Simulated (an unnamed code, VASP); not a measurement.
# LaTlS2 in VASP and in the unnamed code

```xyz
4
Lattice="4.2818 0.0000 0.0000 0.0000 4.2818 0.0000 0.0000 0.0000 5.9413" Properties=species:S:1:pos:R:3 pbc="T T T"
Tl    0.0000    0.0000    0.0000
S     0.0000    0.0000    2.9706
S     2.1409    2.1409    0.0000
La    2.1409    2.1409    2.9706
```

Alike in both runs: task single point; functional HSE06; k mesh 4 × 4 × 2; occupations fermi-dirac, width 0.02 eV; no spin polarisation.

```csv
,VASP,unnamed code
version,VASP 6.6.1,unnamed code
potentials or method,"VASP PAW PBE potentials, release 64 (Tl_d, S, La)","plane waves, PAW"
plane-wave cutoff (eV),400,420
valence electrons in the cell,36,36
```

The unnamed code gave:

```
pressure (GPa) : 0.6
```

Which values does VASP return?

Pressure (GPa): 0.4.

The unnamed code's warnings: filled band counts differ across k points, stress exchange threshold loose, stress scf threshold loose.

The k mesh is coarse, so the values compare programs but aren't converged. Spin-orbit coupling is off throughout.

Run times:

|  | VASP | unnamed code |
| --- | --- | --- |
| wall time | not given | 21 s |
| run on | 1 core | 4 threads |
| processor | Intel Xeon 8259CL | Arm Neoverse V1 |
| launch command | `mpirun -np 1 vasp_std > vasp.out` | `dft run input.yaml --threads 4 --pin off --max-ram 3686MiB --backend cpu --events-out ev --progress --plain --runs-dir out` |

Each run was timed once on a shared host, so it is rough. A time includes anything else that the run computed. The unnamed code was a development build. These times show the scale of the cost.
